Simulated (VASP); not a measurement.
# Nb2PdSe4 (P-3m1) in VASP: single point with PBE

Aim: the single point of Nb2PdSe4 with PBE.

Everything below comes from runs of VASP 6.6.1. Logs are shortened: lines on timing, memory, paths and dates and some standing lists are left out, and cuts for length are marked.

## (1) The cell of the first run

The structure is trigonal, space group P-3m1 (No. 164). Conventional cell: a = 3.536 Å, b = 3.536 Å, c = 13.529 Å, α = 90.00°, β = 90.00°, γ = 120.00°. Nb (site symmetry 3m) has 6 Se at 2.62 to 2.64 Å and 1 Pd at 3.41 Å and 6 Nb at 3.54 Å within 3.6 Å. Within 3.6 Å of Pd (site symmetry -3m) lie 6 Se at 2.68 Å and 2 Nb at 3.41 Å and 6 Pd at 3.54 Å. Within 3.6 Å of Se (site symmetry 3m) lie 3 Nb at 2.62 Å and 6 Se at 3.54 Å. Se (site symmetry 3m) has 3 Nb at 2.64 Å and 3 Pd at 2.68 Å and 6 Se at 3.54 Å within 3.6 Å.

## (2) Single point, PBE

File INCAR:

```
PREC = Accurate ; ENCUT = 520
EDIFF = 1E-6 ; ISMEAR = 0
SIGMA = 0.1 ; LREAL = False
LASPH = True ; NELM = 60
ALGO = Normal ; ISIF = 2
LWAVE = False ; LCHARG = False
GGA = PE ; NBANDS = 39
```

File KPOINTS:

```
regular mesh
0
Gamma
  12 12 4
```

File POSCAR:

```
Nb2PdSe4
1.0
    3.5359980922      0.0000000000      0.0000000000
   -1.7679990461      3.0622641756      0.0000000000
    0.0000000000      0.0000000000     13.5285350575
Nb Pd Se
2 1 4
Direct
    0.0000000000      0.0000000000      0.2519080874
    0.0000000000      0.0000000000      0.7480919126
    0.0000000000      0.0000000000      0.0000000000
    0.6666666667      0.3333333333      0.3738056801
    0.3333333333      0.6666666667      0.1283219026
    0.3333333333      0.6666666667      0.6261943199
    0.6666666667      0.3333333333      0.8716780974
```

Potentials or basis: VASP PAW PBE potentials, release 64 (Nb_sv, Pd, Se).

Launch:

```bash
$ cat potpaw_PBE.64/Nb_sv/POTCAR potpaw_PBE.64/Pd/POTCAR potpaw_PBE.64/Se/POTCAR > POTCAR
$ mpirun -np 1 vasp_std > vasp.out
```

OUTCAR:

```text
PREC = Accurate
   ENCUT = 520
   EDIFF = 1E-6
   ISMEAR = 0
   LREAL = False
   LASPH = True
   NELM = 60
   ISIF = 2
   GGA = PE

 ion  position               nearest neighbor table
   1  0.000  0.000  0.252-   4 2.62   4 2.62   4 2.62   5 2.64   5 2.64   5 2.64
   2  0.000  0.000  0.748-   6 2.62   6 2.62   6 2.62   7 2.64   7 2.64   7 2.64
   3  0.000  0.000  0.000-   5 2.68   7 2.68   7 2.68   5 2.68   7 2.68   5 2.68
   4  0.667  0.333  0.374-   1 2.62   1 2.62   1 2.62
   5  0.333  0.667  0.128-   1 2.64   1 2.64   1 2.64   3 2.68   3 2.68   3 2.68
   6  0.333  0.667  0.626-   2 2.62   2 2.62   2 2.62
   7  0.667  0.333  0.872-   2 2.64   2 2.64   2 2.64   3 2.68   3 2.68   3 2.68

  LATTYP: Found a hexagonal cell.
 ALAT       =     3.5359980922
 C/A-ratio  =     3.8259452366

  Lattice vectors:

 A1 = (   3.5359980922,   0.0000000000,   0.0000000000)
 A2 = (  -1.7679990461,   3.0622641756,   0.0000000000)
 A3 = (   0.0000000000,   0.0000000000,  13.5285350575)

Analysis of symmetry for initial positions (statically):
=====================================================================
 Subroutine PRICEL returns:
 Original cell was already a primitive cell.

 Routine SETGRP: Setting up the symmetry group for a
 hexagonal supercell.

 Subroutine GETGRP returns: Found 12 space group operations
 (whereof 12 operations were pure point group operations)
 out of a pool of 24 trial point group operations.

The static configuration has the point symmetry D_3d.

Analysis of symmetry for dynamics (positions and initial velocities):
=====================================================================
 Subroutine PRICEL returns:
 Original cell was already a primitive cell.

 Routine SETGRP: Setting up the symmetry group for a
 hexagonal supercell.

 Subroutine GETGRP returns: Found 12 space group operations
 (whereof 12 operations were pure point group operations)
 out of a pool of 24 trial point group operations.

The dynamic configuration has the point symmetry D_3d.

 Subroutine INISYM returns: Found 12 space group operations
 (whereof 12 operations are pure point group operations),
 and found     1 'primitive' translations

----------------------------------------------------------------------------------------

                                     Primitive cell

  volume of cell :     146.4891

  direct lattice vectors                    reciprocal lattice vectors
     3.535998092  0.000000000  0.000000000     0.282805582  0.163277879  0.000000000
    -1.767999046  3.062264176  0.000000000     0.000000000  0.326555758  0.000000000
     0.000000000  0.000000000 13.528535057     0.000000000  0.000000000  0.073917833

  length of vectors
     3.535998092  3.535998092 13.528535057     0.326555758  0.326555758  0.073917833

  position of ions in fractional coordinates (direct lattice)
     0.000000000  0.000000000  0.251908087
     0.000000000  0.000000000  0.748091913
     0.000000000  0.000000000  0.000000000
     0.666666667  0.333333333  0.373805680
     0.333333333  0.666666667  0.128321903
     0.333333333  0.666666667  0.626194320
     0.666666667  0.333333333  0.871678097

  ion indices of the primitive-cell ions
   primitive index   ion index
                 1           1
                 2           2
                 3           3
                 4           4
                 5           5
                 6           6
                 7           7

----------------------------------------------------------------------------------------

 KPOINTS: regular mesh

Automatic generation of k-mesh.
 Grid dimensions read from file:
 generate k-points for:   12   12    4

 Generating k-lattice:

  Cartesian coordinates                     Fractional coordinates (reciprocal lattice)
     0.023567132  0.013606490  0.000000000     0.083333333  0.000000000  0.000000000
     0.000000000  0.027212980  0.000000000     0.000000000  0.083333333  0.000000000
     0.000000000  0.000000000  0.018479458     0.000000000  0.000000000  0.250000000

  Length of vectors
     0.027212980  0.027212980  0.018479458

  Shift w.r.t. Gamma in fractional coordinates (k-lattice)
     0.000000000  0.000000000  0.000000000

 Subroutine IBZKPT returns following result:
 ===========================================

 Found     69 irreducible k-points:

 Following reciprocal coordinates:
            Coordinates               Weight
  0.000000  0.000000  0.000000      1.000000
  0.083333  0.000000  0.000000      6.000000
  0.166667  0.000000  0.000000      6.000000
  0.250000  0.000000  0.000000      6.000000
  0.333333  0.000000  0.000000      6.000000
  0.416667 -0.000000  0.000000      6.000000
[... 16 lines left out ...]
  0.166667  0.000000  0.250000      6.000000
  0.000000  0.166667  0.250000      6.000000
 [... further k-points ...]
   k-points           NKPTS =     69   k-points in BZ     NKDIM =     69   number of bands    NBANDS=     39
   number of dos      NEDOS =    301   number of ions     NIONS =      7
   total plane-waves  NPLWV =  84672
   dimension x,y,z NGX =    28 NGY =   28 NGZ =  108
   dimension x,y,z NGXF=    56 NGYF=   56 NGZF=  216
   ions per type =               2   1   4
   NGX,Y,Z   is equivalent  to a cutoff of  13.16, 13.16, 13.27 a.u.
   NGXF,Y,Z  is equivalent  to a cutoff of  26.33, 26.33, 26.54 a.u.
 SYSTEM =  unknown system
   PREC   = accura    normal or accurate (medium, high low for compatibility)
   ISTART =      0    job   : 0-new  1-cont  2-samecut
   ICHARG =      2    charge: 1-file 2-atom 10-const
   ISPIN  =      1    spin polarized calculation?
   LNONCOLLINEAR =      F non collinear calculations
   LSORBIT =      F    spin-orbit coupling
   LASPH  =      T    aspherical Exc in radial PAW
   ENCUT  =  520.0 eV  38.22 Ry    6.18 a.u.   6.57  6.57 25.15*2*pi/ulx,y,z
   NELM   =     60;   NELMIN=  2; NELMDL= -5     # of ELM steps
   EDIFF  = 0.1E-05   stopping-criterion for ELM
   LREAL  =      F    real-space projection
   EDIFFG = 0.1E-04   stopping-criterion for IOM
   NSW    =      0    number of steps for IOM
   IBRION =     -1    ionic relax: 0-MD 1-quasi-New 2-CG
   NFREE  =      0    steps in history (QN), initial steepest desc. (CG)
   ISIF   =      2    stress and relaxation
   ISYM   =      2    0-nonsym 1-usesym 2-fastsym
   POTIM  = 0.5000    time-step for ionic-motion
   TEBEG  =    0.0;   TEEND  =   0.0 temperature during run
   PSTRESS=    0.0 pullay stress
   NELECT =      60.0000    total number of electrons
   NUPDOWN=      -1.0000    fix difference up-down
   EMIN   =  10.00;   EMAX   =-10.00  energy-range for DOS
   EFERMI =   0.00;   METHOD = LEGACY
   ISMEAR =     0;   SIGMA  =   0.10  broadening in eV -4-tet -1-fermi 0-gaus
   EFERMI_NEDOS =   21; number of points for ismear=-14 and -15
   IALGO  =     38    algorithm
   IMIX   =      4    mixing-type and parameters
     AMIX     =   0.40;   BMIX     =  1.00
     AMIX_MAG =   1.60;   BMIX_MAG =  1.00
  volume/ion in A,a.u.               =      20.93       141.22
  Fermi-wavevector in a.u.,A,eV,Ry     =   1.215785  2.297500 20.111221  1.478133
  Thomas-Fermi vector in A             =   2.351161
   LORBIT       =      0    0 simple, 1 ext, 2 COOP (PROOUT), +10 PAW based schemes
   GGA     = PE    functional components
   LHFCALC =     F    Hartree Fock is set to
   AEXX    =    0.0000 exact exchange contribution
   IVDW    =     0    specifies the selected vdW correction
   LEPSILON=     F    determine dielectric tensor
   LRPA    =     F    only Hartree local field effects (RPA)
 non-spin polarized calculation
 Gauss-broadening in eV      SIGMA  =   0.10
  energy-cutoff  :      520.00
  volume of cell :      146.49
 maximum number of plane-waves:      4016
 NGX is ok and might be reduce to    28
   NGX = 13   NGY = 13   NGZ = 51

 number of electron      59.9999997 magnetization

 Free energy of the ion-electron system (eV)
  ---------------------------------------------------
  ext. energy  EPLUGINS =         0.00000000
  ---------------------------------------------------
  free energy    TOTEN  =       -43.99353799 eV

  energy without entropy =      -43.96400078  energy(sigma->0) =      -43.97876939

 E-fermi :   6.7906     XC(G=0): -10.5763

 val. band max:        6.7855198341   @ k =   0.0833   0.0000   0.2500
 cond. band min:       6.7941476062   @ k =   0.1667   0.0833   0.5000
 fundamental gap:      0.0086277721
 Fermi energy:         6.7906263390

 k-point     1 :       0.0000    0.0000    0.0000
  band No.  band energies     occupation
      1     -48.9684      2.00000
      2     -48.9684      2.00000
      3     -25.0336      2.00000
      4     -25.0333      2.00000
      5     -24.9588      2.00000
      6     -24.9588      2.00000
[... 31 lines left out ...]
     38      10.1011      0.00000
     39      10.2015      0.00000

 k-point     2 :       0.0833    0.0000    0.0000
  band No.  band energies     occupation
      1     -48.9673      2.00000
      2     -48.9673      2.00000
      3     -25.0305      2.00000
      4     -25.0303      2.00000
      5     -24.9728      2.00000
      6     -24.9728      2.00000
[... 31 lines left out ...]
     38       9.9306      0.00000
     39      10.1349      0.00000

 k-point     3 :       0.1667    0.0000    0.0000
  band No.  band energies     occupation
      1     -48.9644      2.00000
      2     -48.9644      2.00000
      3     -25.0223      2.00000
      4     -25.0221      2.00000
      5     -25.0106      2.00000
      6     -25.0106      2.00000
[... 31 lines left out ...]
     38       9.8559      0.00000
     39      10.0647      0.00000

 k-point     4 :       0.2500    0.0000    0.0000
  band No.  band energies     occupation
      1     -48.9603      2.00000
      2     -48.9603      2.00000
      3     -25.0626      2.00000
      4     -25.0626      2.00000
      5     -25.0102      2.00000
      6     -25.0100      2.00000
[... 31 lines left out ...]
     38       9.8218      0.00000
     39      10.1593      0.00000
[... 754 lines left out ...]
     38       9.8589      0.00000
     39      10.1994      0.00000

 k-point    23 :       0.1667    0.0000    0.2500
  band No.  band energies     occupation
      1     -48.9644      2.00000
      2     -48.9644      2.00000
      3     -25.0223      2.00000
      4     -25.0221      2.00000
      5     -25.0106      2.00000
      6     -25.0106      2.00000
[... 31 lines left out ...]
     38       9.8962      0.00000
     39      10.0323      0.00000

 k-point    24 :       0.0000    0.1667    0.2500
  band No.  band energies     occupation
      1     -48.9644      2.00000
      2     -48.9644      2.00000
      3     -25.0223      2.00000
      4     -25.0221      2.00000
      5     -25.0106      2.00000
      6     -25.0106      2.00000
[... 31 lines left out ...]
     38       9.7887      0.00000
     39      10.1254      0.00000

 [... further k-points ...]
[... 5 lines left out ...]
  --------------------------------------------------------------------------------------
  -------------------------------------------------------------------------------------
  Total       -0.0274624     -0.0274624     -0.0118529      0.0000000      0.0000000      0.0000000
  in kB       -0.3003605     -0.3003605     -0.1296373      0.0000000      0.0000000      0.0000000
  external PRESSURE =      -0.2434528 kB  Pullay stress =       0.0000000 kB

 VOLUME and BASIS-vectors are now :
 -----------------------------------------------------------------------------
  energy-cutoff  :      520.00
  volume of cell :      146.49
      direct lattice vectors                 reciprocal lattice vectors
     3.535998092  0.000000000  0.000000000     0.282805582  0.163277879  0.000000000
    -1.767999046  3.062264176  0.000000000     0.000000000  0.326555758  0.000000000
     0.000000000  0.000000000 13.528535057     0.000000000  0.000000000  0.073917833

 POSITION                                       TOTAL-FORCE (eV/Angst)
 -----------------------------------------------------------------------------------
      0.00000      0.00000      3.40795         0.000000      0.000000     -0.004063
      0.00000      0.00000     10.12059         0.000000     -0.000000      0.004063
      0.00000      0.00000      0.00000         0.000000      0.000000      0.000000
      1.76800      1.02075      5.05704         0.000000     -0.000000     -0.001668
     -0.00000      2.04151      1.73601        -0.000000     -0.000000      0.005947
     -0.00000      2.04151      8.47149        -0.000000      0.000000      0.001668
      1.76800      1.02075     11.79253         0.000000      0.000000     -0.005947
 -----------------------------------------------------------------------------------
    total drift:                               -0.000000      0.000000     -0.000000

  FREE ENERGIE OF THE ION-ELECTRON SYSTEM (eV)
  ---------------------------------------------------
  free  energy   TOTEN  =       -43.9935379880 eV

  energy  without entropy=      -43.9640007831  energy(sigma->0) =      -43.97876939
```

It took 15 min on 1 thread of Intel Xeon 8259CL, shared host; peak memory 0.52 GiB.

What came out:

```
Free energy            : -43.9935 eV
Pressure               : 0.0 GPa
Largest force          : 0.006 eV/Å
Band gap on the k mesh : zero (bands 30 and 31 overlap by 1.11 eV)
```

Forces in eV/Å, atoms in the order of the input:
```
Nb   0.000  0.000 -0.004
Nb   0.000  0.000  0.004
Pd   0.000  0.000  0.000
Se   0.000  0.000 -0.002
Se   0.000  0.000  0.006
Se   0.000  0.000  0.002
Se   0.000  0.000 -0.006
```

Caveat: this functional lacks dispersion, which binds layers or chains, so the pressure and a relaxed spacing across them are unreliable.
